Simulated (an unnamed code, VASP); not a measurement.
**C in VASP and in the unnamed code**

The input INCAR:

```
SYSTEM = C
PREC = Accurate ; ENCUT = 520
EDIFF = 1E-6 ; ISMEAR = -1
SIGMA = 0.1 ; LREAL = .FALSE.
LASPH = .TRUE. ; NELM = 80
ALGO = Normal ; ISIF = 2
LWAVE = .FALSE. ; LCHARG = .FALSE.
GGA = CA ; NBANDS = 8
```

File KPOINTS:

```
regular mesh
0
G
  20 20 20
  0 0 0
```

POSCAR

```
C
1.0
    1.7896494585      0.0000000000      0.0000000000
    0.0000000000      1.7896494585      0.0000000000
    0.0000000000      0.0000000000      1.7896494585
C
1
Direct
    0.0000000000      0.0000000000      0.0000000000
```

Input for the unnamed code:

```yaml
crystal:
  lattice:
    - [1.7896494585, 0.0, 0.0]
    - [0.0, 1.7896494585, 0.0]
    - [0.0, 0.0, 1.7896494585]
  atoms:
    - { symbol: C, position: [0.0, 0.0, 0.0] }
hamiltonian:
  xc: lda
  pseudopotentials:
    kind: paw
    paw:
      C: "pseudopotentials/C.paw"
basis:
  ecutwfc: 420
  fft_grid_basis: typed
kpoints:
  mp_grid: { grid: [20, 20, 20], shift: [0, 0, 0] }
magnetization:
  spin_polarized: false
scf:
  occupations: { method: fermi_dirac, width: 0.1 }
  lower_state_search: "off"
output:
  stress: true
  write_density: true
  write_potential: true
  elf: true
  volumetric_format: npy
```

Alike in both runs: task single point; functional LDA; k mesh 20 × 20 × 20; occupations fermi-dirac, width 0.1 eV; no spin polarisation.

|  | VASP | unnamed code |
| --- | --- | --- |
| version | VASP 6.6.1 | unnamed code |
| potentials or method | VASP PAW LDA potentials, release 64 (C), cutoff 520 eV | plane waves (420 eV) with PAW, scalar-relativistic |
| valence electrons in the cell | 4 | 4 |

```tsv
	VASP	unnamed code	unnamed code less VASP
pressure (GPa)	-20.4	-21.1	-0.76
```

LDA's correlation is that of Perdew and Zunger in VASP and of Perdew and Wang (1992) in the unnamed code.

How long it took:

|  | VASP | unnamed code |
| --- | --- | --- |
| wall time | not given | 0.87 s |
| run on | 1 core | 2 threads |
| processor | Intel Xeon 8259CL | Intel Xeon 6975P-C (Granite Rapids) |
| launch command | `mpirun -np 1 vasp_std > vasp.out` | not recorded |

Each run was timed once on a shared host, so it is rough. A time includes anything else that the run computed. The unnamed code was a development build. These times show the scale of the cost.
